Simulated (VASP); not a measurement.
# CmTe (P6_3/mmc) in VASP: a series of runs, part 2 of 2

VASP 6.6.1.

## Step 3: Single point, PBEsol, collinear spin

This run uses another cell than the first one, of 29.36 Å³/atom.

File INCAR:

```
ALGO = Normal
EDIFF = 1E-7
ENCUT = 520
GGA = PS
ISIF = 2
ISMEAR = 0
ISPIN = 2
LASPH = True
LCHARG = False
LMAXMIX = 6
LORBIT = 11
LREAL = False
LWAVE = False
MAGMOM = 7.24 7.24 0 0
NBANDS = 36
NELM = 150
PREC = Accurate
SIGMA = 0.05
```

File KPOINTS:

```
k-points
0
Gamma
  8 8 4
```

File POSCAR:

```
CmTe
1.0
    4.1882564726      0.0000000000      0.0000000000
   -2.0941282363      3.6271365028      0.0000000000
    0.0000000000      0.0000000000      7.7302598222
Cm Te
2 2
Direct
    0.3333333333      0.6666666667      0.2500000000
    0.6666666667      0.3333333333      0.7500000000
    0.0000000000      0.0000000000      0.0000000000
    0.0000000000      0.0000000000      0.5000000000
```

Potentials or basis: VASP PAW PBE potentials, release 64 (Cm, Te).

Command:

```
$ cat potpaw_PBE.64/Cm/POTCAR potpaw_PBE.64/Te/POTCAR > POTCAR
$ mpirun -np 1 vasp_std > vasp.out
```

OUTCAR:

```text
EDIFF = 1E-7
   ENCUT = 520
   GGA = PS
   ISIF = 2
   ISMEAR = 0
   ISPIN = 2
   LASPH = True
   LORBIT = 11
   LREAL = False
   NELM = 150
   PREC = Accurate

 ion  position               nearest neighbor table
   1  0.333  0.667  0.250-   3 3.10   4 3.10   3 3.10   4 3.10   3 3.10   4 3.10
   2  0.667  0.333  0.750-   3 3.10   4 3.10   3 3.10   4 3.10   3 3.10   4 3.10
   3  0.000  0.000  0.000-   1 3.10   2 3.10   1 3.10   2 3.10   2 3.10   1 3.10
   4  0.000  0.000  0.500-   1 3.10   2 3.10   1 3.10   2 3.10   2 3.10   1 3.10

  LATTYP: Found a hexagonal cell.
 ALAT       =     4.1882564726
 C/A-ratio  =     1.8456987705

  Lattice vectors:

 A1 = (   4.1882564726,   0.0000000000,   0.0000000000)
 A2 = (  -2.0941282363,   3.6271365028,   0.0000000000)
 A3 = (   0.0000000000,   0.0000000000,   7.7302598222)

Analysis of symmetry for initial positions (statically):
=====================================================================
 Subroutine PRICEL returns:
 Original cell was already a primitive cell.

 Routine SETGRP: Setting up the symmetry group for a
 hexagonal supercell.

 Subroutine GETGRP returns: Found 24 space group operations
 (whereof 12 operations were pure point group operations)
 out of a pool of 24 trial point group operations.

The static configuration has the point symmetry D_3d.
 The point group associated with its full space group is D_6h.

Analysis of symmetry for dynamics (positions and initial velocities):
=====================================================================
 Subroutine PRICEL returns:
 Original cell was already a primitive cell.

 Routine SETGRP: Setting up the symmetry group for a
 hexagonal supercell.

 Subroutine GETGRP returns: Found 24 space group operations
 (whereof 12 operations were pure point group operations)
 out of a pool of 24 trial point group operations.

The dynamic configuration has the point symmetry D_3d.
 The point group associated with its full space group is D_6h.

Analysis of structural, dynamic, and magnetic symmetry:
=====================================================================
 Subroutine PRICEL returns:
 Original cell was already a primitive cell.

 Routine SETGRP: Setting up the symmetry group for a
 hexagonal supercell.

 Subroutine GETGRP returns: Found 24 space group operations
 (whereof 12 operations were pure point group operations)
 out of a pool of 24 trial point group operations.

The overall configuration has the point symmetry D_3d.
 The point group associated with its full space group is D_6h.

 Subroutine INISYM returns: Found 24 space group operations
 (whereof 12 operations are pure point group operations),
 and found     1 'primitive' translations

----------------------------------------------------------------------------------------

                                     Primitive cell

  volume of cell :     117.4333

  direct lattice vectors                    reciprocal lattice vectors
     4.188256473  0.000000000  0.000000000     0.238762838  0.137849789  0.000000000
    -2.094128236  3.627136503  0.000000000     0.000000000  0.275699577  0.000000000
     0.000000000  0.000000000  7.730259822     0.000000000  0.000000000  0.129361758

  length of vectors
     4.188256473  4.188256473  7.730259822     0.275699577  0.275699577  0.129361758

[... 83 lines left out ...]
   NELM   =    150;   NELMIN=  2; NELMDL= -5     # of ELM steps
   EDIFF  = 0.1E-06   stopping-criterion for ELM
   LREAL  =      F    real-space projection
   EDIFFG = 0.1E-05   stopping-criterion for IOM
   NSW    =      0    number of steps for IOM
   IBRION =     -1    ionic relax: 0-MD 1-quasi-New 2-CG
   NFREE  =      0    steps in history (QN), initial steepest desc. (CG)
   ISIF   =      2    stress and relaxation
   ISYM   =      2    0-nonsym 1-usesym 2-fastsym
   POTIM  = 0.5000    time-step for ionic-motion
   TEBEG  =    0.0;   TEEND  =   0.0 temperature during run
   PSTRESS=    0.0 pullay stress
   NELECT =      48.0000    total number of electrons
   NUPDOWN=      -1.0000    fix difference up-down
   EMIN   =  10.00;   EMAX   =-10.00  energy-range for DOS
[... 5 lines left out ...]
     AMIX     =   0.40;   BMIX     =  1.00
     AMIX_MAG =   1.60;   BMIX_MAG =  1.00
  volume/ion in A,a.u.               =      29.36       198.12
  Fermi-wavevector in a.u.,A,eV,Ry     =   1.214949  2.295921 20.083584  1.476102
  Thomas-Fermi vector in A             =   2.350352
   LORBIT       =     11    0 simple, 1 ext, 2 COOP (PROOUT), +10 PAW based schemes
   GGA     = PS    functional components
   LHFCALC =     F    Hartree Fock is set to
   AEXX    =    0.0000 exact exchange contribution
   IVDW    =     0    specifies the selected vdW correction
   LEPSILON=     F    determine dielectric tensor
   LRPA    =     F    only Hartree local field effects (RPA)
 spin polarized calculation
 Gauss-broadening in eV      SIGMA  =   0.05
  energy-cutoff  :      520.00
  volume of cell :      117.43
 maximum number of plane-waves:      3179
 NGX is ok and might be reduce to    32
   NGX = 15   NGY = 15   NGZ = 29

 number of electron      48.0000000 magnetization       8.1800586

 number of electron      48.0000000 magnetization      13.7999684

 Free energy of the ion-electron system (eV)
  ---------------------------------------------------
  ext. energy  EPLUGINS =         0.00000000
  ---------------------------------------------------
  free energy    TOTEN  =       -47.80647516 eV

  energy without entropy =      -47.80083211  energy(sigma->0) =      -47.80365363

 E-fermi :   9.3193     XC(G=0): -10.5537

 val. band max:        9.3182063421   @ k =   0.1250   0.0000   0.2500
 cond. band min:       9.3205985045   @ k =   0.5000   0.0000   0.2500
 fundamental gap:      0.0023921623
 Fermi energy:         9.3193362854

 spin component 1

 k-point     1 :       0.0000    0.0000    0.0000
  band No.  band energies     occupation
      1     -43.1422      1.00000
      2     -43.1407      1.00000
      3     -13.2876      1.00000
      4     -13.0913      1.00000
      5     -12.9456      1.00000
      6     -12.9456      1.00000
[... 925 lines left out ...]
     35      11.5298      0.00000
     36      11.5298      0.00000

 [... further k-points ...]

 spin component 2

 k-point     1 :       0.0000    0.0000    0.0000
  band No.  band energies     occupation
      1     -39.5567      1.00000
      2     -39.5544      1.00000
      3     -10.8256      1.00000
      4     -10.5034      1.00000
      5     -10.3279      1.00000
      6     -10.3279      1.00000
[... 925 lines left out ...]
     35      12.6454      0.00000
     36      12.6454      0.00000

 [... further k-points ...]

------------------------ aborting loop because EDIFF is reached ----------------------------------------

  FORCE on cell =-STRESS in cart. coord.  units (eV):
  Direction    XX          YY          ZZ          XY          YZ          ZX
  --------------------------------------------------------------------------------------
  -------------------------------------------------------------------------------------
  Total       -0.3927286     -0.3927286     -0.2514629      0.0000000      0.0000000      0.0000000
  in kB       -5.3581132     -5.3581132     -3.4307828      0.0000000      0.0000000      0.0000000
  external PRESSURE =      -4.7156697 kB  Pullay stress =       0.0000000 kB

 VOLUME and BASIS-vectors are now :
 -----------------------------------------------------------------------------
  energy-cutoff  :      520.00
  volume of cell :      117.43
      direct lattice vectors                 reciprocal lattice vectors
     4.188256473  0.000000000  0.000000000     0.238762838  0.137849789  0.000000000
    -2.094128236  3.627136503  0.000000000     0.000000000  0.275699577  0.000000000
     0.000000000  0.000000000  7.730259822     0.000000000  0.000000000  0.129361758

 POSITION                                       TOTAL-FORCE (eV/Angst)
 -----------------------------------------------------------------------------------
     -0.00000      2.41809      1.93256         0.000000      0.000000     -0.000000
      2.09413      1.20905      5.79769        -0.000000      0.000000      0.000000
      0.00000      0.00000      0.00000         0.000000      0.000000      0.000000
      0.00000      0.00000      3.86513         0.000000      0.000000      0.000000
 -----------------------------------------------------------------------------------
    total drift:                               -0.000000      0.000000     -0.000000

  FREE ENERGIE OF THE ION-ELECTRON SYSTEM (eV)
  ---------------------------------------------------
  free  energy   TOTEN  =       -47.8064751617 eV

  energy  without entropy=      -47.8008321082  energy(sigma->0) =      -47.80365363

 total charge

# of ion       s       p       d       f       tot
--------------------------------------------------
    1        2.145   6.215   0.748   7.082  16.189
    2        2.145   6.215   0.748   7.082  16.189
    3        1.341   2.122   0.046   0.000   3.509
    4        1.341   2.122   0.046   0.000   3.509
--------------------------------------------------
tot          6.971  16.674   1.589  14.164  39.397

 magnetization (x)

# of ion       s       p       d       f       tot
--------------------------------------------------
    1        0.023  -0.106   0.140   6.581   6.638
    2        0.023  -0.106   0.140   6.581   6.638
    3       -0.005  -0.036   0.005   0.000  -0.036
    4       -0.005  -0.036   0.005   0.000  -0.036
--------------------------------------------------
tot          0.034  -0.283   0.289  13.162  13.203
```

OSZICAR:

```text
N       E                     dE             d eps       ncg     rms          rms(c)
DAV:   1     0.413504126720E+03    0.41350E+03   -0.20519E+04  4320   0.158E+03
[... 33 lines left out ...]
DAV:  35    -0.478064752002E+02    0.38007E-06   -0.95570E-06  6272   0.291E-02    0.423E-02
DAV:  36    -0.478064780910E+02   -0.28907E-05   -0.44231E-06  6712   0.185E-02    0.279E-02
DAV:  37    -0.478064767147E+02    0.13762E-05   -0.12169E-06  5828   0.100E-02    0.188E-02
DAV:  38    -0.478064758124E+02    0.90233E-06   -0.38250E-07  4104   0.613E-03    0.182E-02
DAV:  39    -0.478064754939E+02    0.31852E-06   -0.74091E-07  5420   0.630E-03    0.887E-03
DAV:  40    -0.478064752617E+02    0.23221E-06   -0.44834E-07  5160   0.472E-03    0.466E-03
DAV:  41    -0.478064751617E+02    0.99963E-07   -0.22001E-07  3664   0.420E-03
   1 F= -.47806475E+02 E0= -.47803654E+02  d E =-.564305E-02  mag=    13.8003
```

Wall time 8.4 min (1 thread of Intel Xeon Platinum 8488C (Sapphire Rapids), shared host); peak memory 0.42 GiB.

Results:

```yaml
Free_energy: -47.8065 eV
Pressure: -0.5 GPa
Net_moment: 13.80 μB per cell
Site_moments: Cm +6.64; Te -0.04 μB
Valence_electrons_inside_the_program's_atomic_spheres: Cm 16.19; Te 3.51
```

Stress tensor (GPa, compression positive):
```
-0.54  0.00  0.00
 0.00 -0.54  0.00
 0.00  0.00 -0.34
```

Caveat: the magnetic or orbital state may not be the lowest; the PAW data sets were made with another functional, which shifts forces and pressure a little; spin-orbit coupling is left out, which moves the levels of the heavy elements.
